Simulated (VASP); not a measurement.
# Ir (P4/mmm) in VASP: single point with PBEsol

Aim: the single point of Ir with PBEsol.

Everything below comes from runs of VASP 6.6.1. Logs are shortened: lines on timing, memory, paths and dates and some standing lists are left out, and cuts for length are marked.

## 1. The cell of the first run

It takes space group P4/mmm (No. 123, tetragonal). The conventional cell has a = 3.136 Å, b = 3.136 Å, c = 3.663 Å, α = 90.00°, β = 90.00°, γ = 90.00°. Within 4.1 Å of Ir (site symmetry 4/mmm) lie 6 Ir at 3.14 to 3.66 Å.

## 2. Single point, PBEsol

Input file INCAR:

```
  ALGO = Normal
  EDIFF = 1E-6
  ENCUT = 500
  GGA = PS
  GGA_COMPAT = False
  ISIF = 2
  ISMEAR = 1
  LASPH = True
  LCHARG = False
  LREAL = False
  LWAVE = False
  NBANDS = 10
  NELM = 120
  PREC = Accurate
  SIGMA = 0.1
```

Input file KPOINTS:

```
k-points
0
Gamma
  7 7 6
```

Input file POSCAR:

```
Ir
1.0
    3.1361060000      0.0000000000      0.0000000000
    0.0000000000      3.1361060000      0.0000000000
    0.0000000000      0.0000000000      3.6630680000
Ir
1
Direct
    0.0000000000      0.0000000000      0.0000000000
```

Potentials or basis: VASP PAW PBE potentials, release 64 (Ir).

On the command line:

```sh
$ cat potpaw_PBE.64/Ir/POTCAR > POTCAR
$ mpirun -np 1 vasp_std > vasp.out
```

OUTCAR:

```text
EDIFF = 1E-6
   ENCUT = 500
   GGA = PS
   ISIF = 2
   ISMEAR = 1
   LASPH = True
   LREAL = False
   NELM = 120
   PREC = Accurate

 ion  position               nearest neighbor table
   1  0.000  0.000  0.000-

  LATTYP: Found a simple tetragonal cell.
 ALAT       =     3.1361060000
 C/A-ratio  =     1.1680306724

  Lattice vectors:

 A1 = (   3.1361060000,   0.0000000000,   0.0000000000)
 A2 = (   0.0000000000,   3.1361060000,   0.0000000000)
 A3 = (   0.0000000000,   0.0000000000,   3.6630680000)

Analysis of symmetry for initial positions (statically):
=====================================================================
 Subroutine PRICEL returns:
 Original cell was already a primitive cell.

 Routine SETGRP: Setting up the symmetry group for a
 simple tetragonal supercell.

 Subroutine GETGRP returns: Found 16 space group operations
 (whereof 16 operations were pure point group operations)
 out of a pool of 16 trial point group operations.

The static configuration has the point symmetry D_4h.

Analysis of symmetry for dynamics (positions and initial velocities):
=====================================================================
 Subroutine PRICEL returns:
 Original cell was already a primitive cell.

 Routine SETGRP: Setting up the symmetry group for a
 simple tetragonal supercell.

 Subroutine GETGRP returns: Found 16 space group operations
 (whereof 16 operations were pure point group operations)
 out of a pool of 16 trial point group operations.

The dynamic configuration has the point symmetry D_4h.

 Subroutine INISYM returns: Found 16 space group operations
 (whereof 16 operations are pure point group operations),
 and found     1 'primitive' translations

----------------------------------------------------------------------------------------

                                     Primitive cell

  volume of cell :      36.0269

  direct lattice vectors                    reciprocal lattice vectors
     3.136106000  0.000000000  0.000000000     0.318866773  0.000000000  0.000000000
     0.000000000  3.136106000  0.000000000     0.000000000  0.318866773  0.000000000
     0.000000000  0.000000000  3.663068000     0.000000000  0.000000000  0.272995205

  length of vectors
     3.136106000  3.136106000  3.663068000     0.318866773  0.318866773  0.272995205

[... 76 lines left out ...]
   ENCUT  =  500.0 eV  36.75 Ry    6.06 a.u.   5.72  5.72  6.68*2*pi/ulx,y,z
   NELM   =    120;   NELMIN=  2; NELMDL= -5     # of ELM steps
   EDIFF  = 0.1E-05   stopping-criterion for ELM
   LREAL  =      F    real-space projection
   EDIFFG = 0.1E-04   stopping-criterion for IOM
   NSW    =      0    number of steps for IOM
   IBRION =     -1    ionic relax: 0-MD 1-quasi-New 2-CG
   NFREE  =      0    steps in history (QN), initial steepest desc. (CG)
   ISIF   =      2    stress and relaxation
   ISYM   =      2    0-nonsym 1-usesym 2-fastsym
   POTIM  = 0.5000    time-step for ionic-motion
   TEBEG  =    0.0;   TEEND  =   0.0 temperature during run
   PSTRESS=    0.0 pullay stress
   NELECT =       9.0000    total number of electrons
   NUPDOWN=      -1.0000    fix difference up-down
   EMIN   =  10.00;   EMAX   =-10.00  energy-range for DOS
   EFERMI =   0.00;   METHOD = LEGACY
   ISMEAR =     1;   SIGMA  =   0.10  broadening in eV -4-tet -1-fermi 0-gaus
   EFERMI_NEDOS =   21; number of points for ismear=-14 and -15
   IALGO  =     38    algorithm
   IMIX   =      4    mixing-type and parameters
     AMIX     =   0.40;   BMIX     =  1.00
     AMIX_MAG =   1.60;   BMIX_MAG =  1.00
  volume/ion in A,a.u.               =      36.03       243.12
  Fermi-wavevector in a.u.,A,eV,Ry     =   1.031051  1.948404 14.463896  1.063066
  Thomas-Fermi vector in A             =   2.165180
   LORBIT       =      0    0 simple, 1 ext, 2 COOP (PROOUT), +10 PAW based schemes
   GGA     = PS    functional components
   LHFCALC =     F    Hartree Fock is set to
   AEXX    =    0.0000 exact exchange contribution
   IVDW    =     0    specifies the selected vdW correction
   LEPSILON=     F    determine dielectric tensor
   LRPA    =     F    only Hartree local field effects (RPA)
 non-spin polarized calculation
 Methfessel and Paxton  Order N= 1 SIGMA  =   0.10
  energy-cutoff  :      500.00
  volume of cell :       36.03
 maximum number of plane-waves:       937
 NGX is ok and might be reduce to    24
   NGX = 11   NGY = 11   NGZ = 13

 number of electron       8.9999998 magnetization

 Free energy of the ion-electron system (eV)
  ---------------------------------------------------
  ext. energy  EPLUGINS =         0.00000000
  ---------------------------------------------------
  free energy    TOTEN  =        -4.95181059 eV

  energy without entropy =       -4.94921736  energy(sigma->0) =       -4.95094618

 E-fermi :  -0.0753     XC(G=0):  -9.0085

 val. band max:       -0.0872166647   @ k =   0.0000   0.0000   0.3333
 cond. band min:      -0.0686553813   @ k =   0.2857   0.0000   0.5000
 fundamental gap:      0.0185612834
 Fermi energy:        -0.0753260147

 k-point     1 :       0.0000    0.0000    0.0000
  band No.  band energies     occupation
      1      -4.3064      2.00000
      2      -2.3081      2.00000
      3      -1.8207      2.00000
      4       0.1383     -0.01006
      5       0.1383     -0.01006
      6       0.4606     -0.00000
      7       8.2831      0.00000
      8      12.3505      0.00000
      9      12.4654      0.00000
     10      12.4654      0.00000
[... 287 lines left out ...]
 k-point    24 :       0.4286    0.0000    0.3333
  band No.  band energies     occupation
      1      -2.3139      2.00000
      2      -1.6430      2.00000
      3      -0.3863      2.00010
      4      -0.2268      2.05401
      5       0.0449     -0.07075
      6       1.4194     -0.00000
      7       4.2517      0.00000
      8       6.1736      0.00000
      9      10.2933      0.00000
     10      16.9296      0.00000

 [... further k-points ...]
[... 5 lines left out ...]
  --------------------------------------------------------------------------------------
  -------------------------------------------------------------------------------------
  Total       -7.0333333     -7.0333333     -3.8873256      0.0000000      0.0000000     -0.0000000
  in kB     -312.7845784   -312.7845784   -172.8761386      0.0000000      0.0000000     -0.0000000
  external PRESSURE =    -266.1484318 kB  Pullay stress =       0.0000000 kB

 VOLUME and BASIS-vectors are now :
 -----------------------------------------------------------------------------
  energy-cutoff  :      500.00
  volume of cell :       36.03
      direct lattice vectors                 reciprocal lattice vectors
     3.136106000  0.000000000  0.000000000     0.318866773  0.000000000  0.000000000
     0.000000000  3.136106000  0.000000000     0.000000000  0.318866773  0.000000000
     0.000000000  0.000000000  3.663068000     0.000000000  0.000000000  0.272995205

 POSITION                                       TOTAL-FORCE (eV/Angst)
 -----------------------------------------------------------------------------------
      0.00000      0.00000      0.00000         0.000000      0.000000      0.000000
 -----------------------------------------------------------------------------------
    total drift:                                0.000000      0.000000     -0.000000

  FREE ENERGIE OF THE ION-ELECTRON SYSTEM (eV)
  ---------------------------------------------------
  free  energy   TOTEN  =        -4.9518105887 eV

  energy  without entropy=       -4.9492173555  energy(sigma->0) =       -4.95094618
```

OSZICAR:

```text
N       E                     dE             d eps       ncg     rms          rms(c)
DAV:   1     0.403804418421E+02    0.40380E+02   -0.34766E+03   808   0.678E+02
DAV:   2    -0.384763663755E+01   -0.44228E+02   -0.41695E+02   808   0.149E+02
DAV:   3    -0.538745923705E+01   -0.15398E+01   -0.14912E+01   946   0.323E+01
DAV:   4    -0.540147321970E+01   -0.14014E-01   -0.14010E-01   910   0.339E+00
DAV:   5    -0.540175918467E+01   -0.28596E-03   -0.28596E-03   904   0.471E-01    0.381E+00
DAV:   6    -0.495435483933E+01    0.44740E+00   -0.24800E+00   896   0.139E+01    0.230E+00
DAV:   7    -0.495288644718E+01    0.14684E-02   -0.18008E-02   856   0.125E+00    0.134E+00
DAV:   8    -0.495175893775E+01    0.11275E-02   -0.24766E-03   874   0.541E-01    0.464E-02
DAV:   9    -0.495179480898E+01   -0.35871E-04   -0.90703E-05   912   0.667E-02    0.228E-02
DAV:  10    -0.495180966842E+01   -0.14859E-04   -0.11526E-05   868   0.349E-02    0.774E-03
DAV:  11    -0.495181058870E+01   -0.92028E-06   -0.49211E-07   710   0.518E-03
   1 F= -.49518106E+01 E0= -.49509462E+01  d E =-.259323E-02
```

Wall time 6 s (1 thread of AMD EPYC 9R45 (Zen 5), shared host); peak memory 0.12 GiB.

What came out:

| Property | Result |
| --- | --- |
| Free energy | -4.9518 eV |
| Pressure | -26.6 GPa |

Caveat: the PAW data sets were made with another functional, which shifts forces and pressure a little; spin-orbit coupling is left out, which moves the levels of the heavy elements.
